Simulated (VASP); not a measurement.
The system is LaZn.

```
CELL_PARAMETERS angstrom
3.76246 0.00000 0.00000
0.00000 3.76246 0.00000
0.00000 0.00000 3.76246
ATOMIC_POSITIONS crystal
La 0.00000 0.00000 0.00000
Zn 0.50000 0.50000 0.50000
```

| Item | Value |
| --- | --- |
| Program | VASP 6.6.1 |
| Task | relaxation of cell and atoms |
| Functional | PBEsol |
| Potentials or basis | VASP PAW PBE potentials, release 64 (La, Zn) |
| Cutoff | 500 eV |
| k mesh | 8 × 8 × 8 |
| Occupations | gaussian, width 0.05 eV |
| Spin | no spin polarisation |

At the start: pressure -2.6 GPa; volume 26.63 Å³/atom.

Q: Where does the relaxation end?

A: Over 3 steps the energy falls by 12.3 meV/atom and the volume is 25.20 Å³/atom (-5.4 %); space group Pm-3m (No. 221, to 0.1 Å) before and after.

Step by step:
| step | energy change (eV) | largest force (eV/Å) | pressure (GPa) | volume (Å³) |
| --- | --- | --- | --- | --- |
| 1 | 0.0000 | 0.0000 | -2.63 | 53.26 |
| 2 | -0.0240 | 0.0000 | 0.47 | 49.96 |
| 3 | -0.0247 | 0.0000 | 0.00 | 50.39 |

Final structure:
```cif
data_structure
_symmetry_space_group_name_H-M 'P 1'
_symmetry_Int_Tables_number 1
_cell_length_a 3.6936
_cell_length_b 3.6936
_cell_length_c 3.6936
_cell_angle_alpha 90.000
_cell_angle_beta 90.000
_cell_angle_gamma 90.000
_cell_volume 50.39
loop_
_atom_site_label
_atom_site_type_symbol
_atom_site_fract_x
_atom_site_fract_y
_atom_site_fract_z
_atom_site_occupancy
La1 La 0.00000 0.00000 0.00000 1
Zn1 Zn 0.50000 0.50000 0.50000 1
```

Caveat: the PAW data sets were made with another functional, which shifts forces and pressure a little.

Cost: the PBEsol cell relaxation behind this (2 atoms in its input) took 89 s of wall time on one MPI rank of Intel Xeon 8481C. Launch command: `mpirun -np 1 vasp_std > vasp.out`. The host was shared with other jobs.
